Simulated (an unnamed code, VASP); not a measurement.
## ZnCu2SnS4 in VASP and in the unnamed code

The input INCAR:

```
SYSTEM = ZnCu2SnS4
PREC = Accurate
ENCUT = 520
EDIFF = 1E-7
ISMEAR = 0
SIGMA = 0.01
LREAL = .FALSE.
LASPH = .TRUE.
NELM = 80
ALGO = Normal
ISIF = 2
LWAVE = .FALSE.
LCHARG = .FALSE.
GGA = PS
NBANDS = 46
```

The input KPOINTS:

```
Automatic mesh
0
G
  6 6 6
  0 0 0
```

File POSCAR:

```
ZnCu2SnS4
1.0
   -2.7171000000      2.7171000000      5.4248000000
    2.7171000000     -2.7171000000      5.4248000000
    2.7171000000      2.7171000000     -5.4248000000
Sn Zn Cu S
1 1 2 4
Direct
    0.5000000000      0.5000000000      0.0000000000
    0.2500000000      0.7500000000      0.5000000000
    0.7500000000      0.2500000000      0.5000000000
    0.0000000000      0.0000000000      0.0000000000
    0.6279900000      0.6283900000      0.5128000000
    0.8848100000      0.3720100000      0.0004000000
    0.1155900000      0.1151900000      0.4872000000
    0.3716100000      0.8844100000      0.9996000000
```

File input.yaml:

```yaml
crystal:
  lattice:
    - [-2.7171, 2.7171, 5.4248]
    - [2.7171, -2.7171, 5.4248]
    - [2.7171, 2.7171, -5.4248]
  atoms:
    - { symbol: Sn, position: [0.5, 0.5, 0.0] }
    - { symbol: Zn, position: [0.25, 0.75, 0.5] }
    - { symbol: Cu, position: [0.75, 0.25, 0.5] }
    - { symbol: Cu, position: [0.0, 0.0, 0.0] }
    - { symbol: S, position: [0.62799, 0.62839, 0.5128] }
    - { symbol: S, position: [0.88481, 0.37201, 0.0004] }
    - { symbol: S, position: [0.11559, 0.11519, 0.4872] }
    - { symbol: S, position: [0.37161, 0.88441, 0.9996] }
kpoints:
  mp_grid: { grid: [6, 6, 6] }
  band_path:
    path:
      - [0.0, 0.0, 0.0]
      - [0.0, 0.0, 0.5]
      - [0.25, 0.25, 0.25]
      - [0.0, 0.5, 0.0]
      - [0.5, 0.5, -0.5]
      - [0.3127167855, 0.6872832145, -0.3127167855]
      - [-0.3127167855, 0.3127167855, 0.3127167855]
      - [-0.125433571, 0.125433571, 0.5]
      - [0.5, 0.5, -0.125433571]
    npoints: 1
hamiltonian:
  xc: pbesol
scf:
  occupations: { method: fixed }
  n_extra_bands: 6
output:
  forces: true
  stress: true
  eigenvalues: true
  write_density: true
  write_potential: true
  elf: true
  volumetric_format: npy
```

Alike in both runs: functional PBEsol; k mesh 6 × 6 × 6; no spin polarisation.

```csv
,VASP,unnamed code
version,VASP 6.6.1,unnamed code
potentials or method,"VASP PAW PBE potentials, release 64 (Sn_d, Zn, Cu, S)",unnamed-code PAW
plane-wave cutoff (eV),520,420
occupations,"gaussian, width 0.01 eV",fixed
valence electrons in the cell,72,88
task,single point,band structure
```

```tsv
	VASP	unnamed code	unnamed code less VASP
gap on the k mesh at the Fermi level (eV)	0.26	0.23	-0.026
least direct gap on the mesh (eV)	0.26	0.23	-0.026
pressure (GPa)	-1.5	-1.7	-0.13
traceless stress, the component that is largest in VASP (GPa)	-0.07	-0.06	+0.004
rms of the force components (eV/Å)	0.254	0.269	+0.0150
```

VASP's potentials were made for PBE, not for PBEsol. Atom by atom the forces differ by 0.016 eV/Å (rms over components). VASP's potentials hold 72 valence electrons a cell and the unnamed code's 88, so a difference there can come from the potentials and not from the codes.

Cost of the runs:

- unnamed code: 16 s of wall time on 2 threads of an AMD EPYC 7R13 (Zen 3), started by `dft run input.yaml --threads 2 --pin off --max-ram 29491MiB --backend cpu --events-out ev --progress --plain --runs-dir out`.

Each run was timed once on a host shared with other jobs, which can slow it. A run may also have computed things that aren't shown. The unnamed code was a development build. These times show the scale of the cost.
